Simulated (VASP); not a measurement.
Input of a VASP 6.6.1 run:

File INCAR:

```
SYSTEM = Sc2Al
PREC = Accurate ; ENCUT = 520
EDIFF = 1E-6 ; ISMEAR = 0
SIGMA = 0.1 ; LREAL = .False.
LASPH = .True. ; NELM = 60
ALGO = Normal ; ISIF = 2
LWAVE = .False. ; LCHARG = .False.
GGA = PE ; NBANDS = 34
```

File KPOINTS:

```
regular mesh
0
Gamma
  6 6 4
  0 0 0
```

File POSCAR:

```
Sc2Al
1.0
    5.0839625600      0.0000000000      0.0000000000
   -2.5419812800      4.4028407300      0.0000000000
    0.0000000000      0.0000000000      4.6933846900
Sc Al
4 2
Direct
    0.0000000000      0.0000000000      0.0000000000
    0.3333333300      0.0000000000      0.5000000000
    0.0000000000      0.3333333300      0.5000000000
    0.6666666700      0.6666666700      0.5000000000
    0.6666666700      0.3333333300      0.0000000000
    0.3333333300      0.6666666700      0.0000000000
```

Potentials or basis: VASP PAW PBE potentials, release 64 (Sc_sv, Al).

The run is started by

```bash
$ cat potpaw_PBE.64/Sc_sv/POTCAR potpaw_PBE.64/Al/POTCAR > POTCAR
$ mpirun -np 1 vasp_std > vasp.out
```

(1) What does it give for the band gap on the k mesh?

(2) Estimate the pressure.

Results:

(1) zero (bands 25 and 26 overlap by 0.65 eV).

(2) 19.1 GPa.

Caveat: the cell stands under pressure; forces of over 1 eV/Å act on the atoms, so gaps and moduli don't describe the material at rest.

Run time: the PBE single point behind this (6 atoms in its input) took 2.7 min of wall time on one MPI rank of Intel Xeon 8259CL. The host was shared with other jobs, which can slow a run.
